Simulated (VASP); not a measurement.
# RuC18 in VASP: single point with PBE

Aim: the single point of RuC18 with PBE.

Everything below comes from runs of VASP 6.6.1. Logs are shortened: lines on timing, memory, paths and dates and some standing lists are left out, and cuts for length are marked.

## Step 1: The cell of the first run

The cell holds a slab with vacuum, 19 atoms: a = 7.398 Å, b = 7.398 Å, c = 13.000 Å, α = 90.00°, β = 90.00°, γ = 120.00°.

## Step 2: Single point, PBE

File INCAR:

```
SYSTEM = RuC18
ALGO = Normal
EDIFF = 1E-6
ENCUT = 520
GGA = PE
ISIF = 2
ISMEAR = 0
LASPH = .True.
LCHARG = .False.
LREAL = Auto
LWAVE = .False.
NBANDS = 58
NELM = 100
PREC = Accurate
SIGMA = 0.02
```

File KPOINTS:

```
k-points
0
Gamma
  2 2 1
  0 0 0
```

File POSCAR:

```
RuC18
1.0
    7.3980000000      0.0000000000      0.0000000000
   -3.6990000000      6.4068560000      0.0000000000
    0.0000000000      0.0000000000     13.0000000000
C Ru
18 1
Direct
   -0.0015175273     -0.0048109400      0.0764715385
    0.2203213402      0.1060446809      0.0785702308
   -0.0003862729      0.3261268866      0.0774678462
    0.2207456378      0.4385320975      0.0807992308
   -0.0024098223      0.6614601608      0.0825710769
    0.2209133843      0.7725077636      0.0820708462
    0.3306220676     -0.0064298308      0.0798871538
    0.5520466246      0.1022927626      0.0766955385
    0.3303209830      0.3270718118      0.0818146154
    0.5543763232      0.4391935764      0.0830032308
    0.3313028853      0.6614724913      0.0801385385
    0.5532905500      0.7725789373      0.0783703846
    0.6645979007     -0.0063940878      0.0758613077
    0.8872919432      0.1051810748      0.0752679231
    0.6634567603      0.3253222798      0.0709905385
    0.8878064403      0.4378607854      0.0748981538
    0.6651889621      0.6630478350      0.0793029231
    0.8870987178      0.7741030858      0.0780420769
    0.7566711330      0.4301868186      0.2170081538
```

Potentials or basis: VASP PAW PBE potentials, release 64 (C, Ru_pv).

Command:

```console
> cat potpaw_PBE.64/C/POTCAR potpaw_PBE.64/Ru_pv/POTCAR > POTCAR
> mpirun -np 1 vasp_std > vasp.out
```

OUTCAR:

```text
SYSTEM = RuC18
   EDIFF = 1E-6
   ENCUT = 520
   GGA = PE
   ISIF = 2
   ISMEAR = 0
   LASPH = .True.
   LREAL = Auto
   NELM = 100
   PREC = Accurate

 ion  position               nearest neighbor table
   1  0.998  0.995  0.076-  18 1.42  14 1.42   2 1.42
   2  0.220  0.106  0.079-   9 1.42   1 1.42   7 1.43
   3  1.000  0.326  0.077-  14 1.42   4 1.42  16 1.43
   4  0.221  0.439  0.081-   9 1.42   3 1.42  11 1.43
   5  0.998  0.661  0.083-   6 1.43  18 1.43  16 1.44  19 2.47
   6  0.221  0.773  0.082-   7 1.42  11 1.42   5 1.43
   7  0.331  0.994  0.080-   6 1.42   8 1.42   2 1.43
   8  0.552  0.102  0.077-  13 1.42   7 1.42  15 1.43
   9  0.330  0.327  0.082-   4 1.42   2 1.42  10 1.44
  10  0.554  0.439  0.083-  17 1.44   9 1.44  15 1.44  19 2.32
  11  0.331  0.661  0.080-   6 1.42  12 1.42   4 1.43
  12  0.553  0.773  0.078-  13 1.42  17 1.42  11 1.42
  13  0.665  0.994  0.076-  12 1.42   8 1.42  14 1.43
  14  0.887  0.105  0.075-   3 1.42   1 1.42  13 1.43
  15  0.663  0.325  0.071-   8 1.43  10 1.44  16 1.44  19 2.04
  16  0.888  0.438  0.075-   3 1.43   5 1.44  15 1.44  19 2.07
  17  0.665  0.663  0.079-  12 1.42  18 1.42  10 1.44
  18  0.887  0.774  0.078-   1 1.42  17 1.42   5 1.43
  19  0.757  0.430  0.217-  15 2.04  16 2.07  10 2.32   5 2.47

  LATTYP: Found a hexagonal cell.
 ALAT       =     7.3980000000
 C/A-ratio  =     1.7572316842

  Lattice vectors:

 A1 = (   7.3980000000,   0.0000000000,   0.0000000000)
 A2 = (  -3.6990000000,   6.4068560000,   0.0000000000)
 A3 = (   0.0000000000,   0.0000000000,  13.0000000000)

Analysis of symmetry for initial positions (statically):
=====================================================================
 Subroutine PRICEL returns:
 Original cell was already a primitive cell.

 Routine SETGRP: Setting up the symmetry group for a
 hexagonal supercell.

 Subroutine GETGRP returns: Found  1 space group operations
 (whereof  1 operations were pure point group operations)
 out of a pool of 24 trial point group operations.

The static configuration has the point symmetry C_1 .

Analysis of symmetry for dynamics (positions and initial velocities):
=====================================================================
 Subroutine PRICEL returns:
 Original cell was already a primitive cell.

 Routine SETGRP: Setting up the symmetry group for a
 hexagonal supercell.

 Subroutine GETGRP returns: Found  1 space group operations
[... 120 lines left out ...]
   IBRION =     -1    ionic relax: 0-MD 1-quasi-New 2-CG
   NFREE  =      0    steps in history (QN), initial steepest desc. (CG)
   ISIF   =      2    stress and relaxation
   ISYM   =      2    0-nonsym 1-usesym 2-fastsym
   POTIM  = 0.5000    time-step for ionic-motion
   TEBEG  =    0.0;   TEEND  =   0.0 temperature during run
   PSTRESS=    0.0 pullay stress
   NELECT =      86.0000    total number of electrons
   NUPDOWN=      -1.0000    fix difference up-down
   EMIN   =  10.00;   EMAX   =-10.00  energy-range for DOS
   EFERMI =   0.00;   METHOD = LEGACY
   ISMEAR =     0;   SIGMA  =   0.02  broadening in eV -4-tet -1-fermi 0-gaus
   EFERMI_NEDOS =   21; number of points for ismear=-14 and -15
   IALGO  =     38    algorithm
   IMIX   =      4    mixing-type and parameters
     AMIX     =   0.40;   BMIX     =  1.00
     AMIX_MAG =   1.60;   BMIX_MAG =  1.00
  volume/ion in A,a.u.               =      32.43       218.85
  Fermi-wavevector in a.u.,A,eV,Ry     =   0.849194  1.604743  9.811569  0.721130
  Thomas-Fermi vector in A             =   1.964976
   LORBIT       =      0    0 simple, 1 ext, 2 COOP (PROOUT), +10 PAW based schemes
   GGA     = PE    functional components
   LHFCALC =     F    Hartree Fock is set to
   AEXX    =    0.0000 exact exchange contribution
   IVDW    =     0    specifies the selected vdW correction
   LEPSILON=     F    determine dielectric tensor
   LRPA    =     F    only Hartree local field effects (RPA)
 non-spin polarized calculation
 Gauss-broadening in eV      SIGMA  =   0.02
  energy-cutoff  :      520.00
  volume of cell :      616.17
 maximum number of plane-waves:     16651
 NGX is ok and might be reduce to    56

 number of electron      85.9999999 magnetization

 Free energy of the ion-electron system (eV)
  ---------------------------------------------------
  ext. energy  EPLUGINS =         0.00000000
  ---------------------------------------------------
  free energy    TOTEN  =      -169.36358913 eV

  energy without entropy =     -169.35838154  energy(sigma->0) =     -169.36098533

 E-fermi :  -1.0922     XC(G=0):  -3.8004

 val. band max:       -1.0978958322   @ k =   0.0000   0.5000   0.0000
 cond. band min:      -1.0865748815   @ k =   0.5000   0.5000   0.0000
 fundamental gap:      0.0113209507
 Fermi energy:        -1.0922353569

 k-point     1 :       0.0000    0.0000    0.0000
  band No.  band energies     occupation
      1     -43.0225      2.00000
      2     -42.6986      2.00000
      3     -42.5708      2.00000
      4     -20.8889      2.00000
      5     -18.5223      2.00000
      6     -18.3438      2.00000
[... 221 lines left out ...]
     54       3.5415      0.00000
     55       3.6995      0.00000
 [bands above 55 left out]

------------------------ aborting loop because EDIFF is reached ----------------------------------------

  FORCE on cell =-STRESS in cart. coord.  units (eV):
  Direction    XX          YY          ZZ          XY          YZ          ZX
  --------------------------------------------------------------------------------------
  -------------------------------------------------------------------------------------
  Total        5.1325493      6.1442959     -0.2362383     -0.6342192      1.5789184     -0.7407320
  in kB       13.3456912     15.9764420     -0.6142685     -1.6491012      4.1055149     -1.9260567
  external PRESSURE =       9.5692882 kB  Pullay stress =       0.0000000 kB

 VOLUME and BASIS-vectors are now :
 -----------------------------------------------------------------------------
  energy-cutoff  :      520.00
  volume of cell :      616.17
      direct lattice vectors                 reciprocal lattice vectors
     7.398000000  0.000000000  0.000000000     0.135171668  0.078041398  0.000000000
    -3.699000000  6.406856000  0.000000000     0.000000000  0.156082796  0.000000000
     0.000000000  0.000000000 13.000000000     0.000000000  0.000000000  0.076923077

 POSITION                                       TOTAL-FORCE (eV/Angst)
 -----------------------------------------------------------------------------------
      3.70557      6.37603      0.99413         0.018909     -0.031722      0.011759
      1.23768      0.67941      1.02141         0.018647     -0.032007      0.021448
      6.18880      2.08945      1.00708         0.045953     -0.052895     -0.064254
      0.01095      2.80961      1.05039         0.019363     -0.050073     -0.007400
      4.93343      4.23788      1.07342         0.008177     -0.070903      0.104236
     -1.22319      4.94935      1.06692         0.026638     -0.048398      0.034496
[... 11 lines left out ...]
      3.69935      4.95957      1.01455         0.010468     -0.035423      0.053204
      4.00659      2.75614      2.82111        -0.411174      0.878343     -0.077884
 -----------------------------------------------------------------------------------
    total drift:                               -0.007654      0.017382     -0.008332

  FREE ENERGIE OF THE ION-ELECTRON SYSTEM (eV)
  ---------------------------------------------------
  free  energy   TOTEN  =      -169.3635891309 eV

  energy  without entropy=     -169.3583815382  energy(sigma->0) =     -169.36098533
```

stdout:

```text
POSCAR found type information on POSCAR C Ru
 POSCAR found :  2 types and      19 ions
 scaLAPACK will be used
 LDA part: xc-table for (Slater+PW92), standard interpolation
 POSCAR, INCAR and KPOINTS ok, starting setup
 FFT: planning ... GRIDC
 FFT: planning ... GRID_SOFT
 FFT: planning ... GRID
 WAVECAR not read
 entering main loop
```

It took 3.3 min on 1 thread of AMD EPYC 9R45 (Zen 5), shared host; peak memory 0.6 GiB.

What came out:

```
Free energy            : -169.3636 eV
Largest force          : 0.973 eV/Å
Band gap on the k mesh : zero (bands 43 and 44 overlap by 0.17 eV)
```

Forces in eV/Å, atoms in the order of the input:
```
C    0.019 -0.032  0.012
C    0.019 -0.032  0.021
C    0.046 -0.053 -0.064
C    0.019 -0.050 -0.007
C    0.008 -0.071  0.104
C    0.027 -0.048  0.034
C    0.034 -0.046 -0.026
C    0.015 -0.069 -0.103
C    0.024 -0.054  0.039
C    0.029 -0.057  0.094
C    0.020 -0.049  0.012
C    0.017 -0.040  0.001
C    0.009 -0.037 -0.048
C    0.019 -0.029 -0.030
C    0.029 -0.071 -0.024
C    0.045 -0.068 -0.050
C    0.023 -0.037  0.059
C    0.010 -0.035  0.053
Ru  -0.411  0.878 -0.078
```

Levels at points of the mesh, in eV from the Fermi level:
| k point | band 39 | band 40 | band 41 | band 42 | band 43 | band 44 | band 45 | band 46 | band 47 | band 48 |
| --- | --- | --- | --- | --- | --- | --- | --- | --- | --- | --- |
| (0.00, 0.00, 0.00) | -1.51 | -1.15 | -0.89 | -0.66 | 0.17 | 0.46 | 0.70 | 0.85 | 1.13 | 3.37 |
| (0.50, 0.00, 0.00) | -2.67 | -0.84 | -0.69 | -0.54 | -0.40 | 0.15 | 1.18 | 1.82 | 2.35 | 2.36 |
| (0.00, 0.50, 0.00) | -2.70 | -0.93 | -0.68 | -0.56 | -0.17 | -0.01 | 1.19 | 1.65 | 2.34 | 2.46 |
| (0.50, 0.50, 0.00) | -2.70 | -0.86 | -0.71 | -0.57 | -0.22 | 0.01 | 1.19 | 1.67 | 2.33 | 2.49 |

Caveat: the k points lie up to 0.49 Å⁻¹ apart; there is no dipole correction, which matters where the two faces differ.
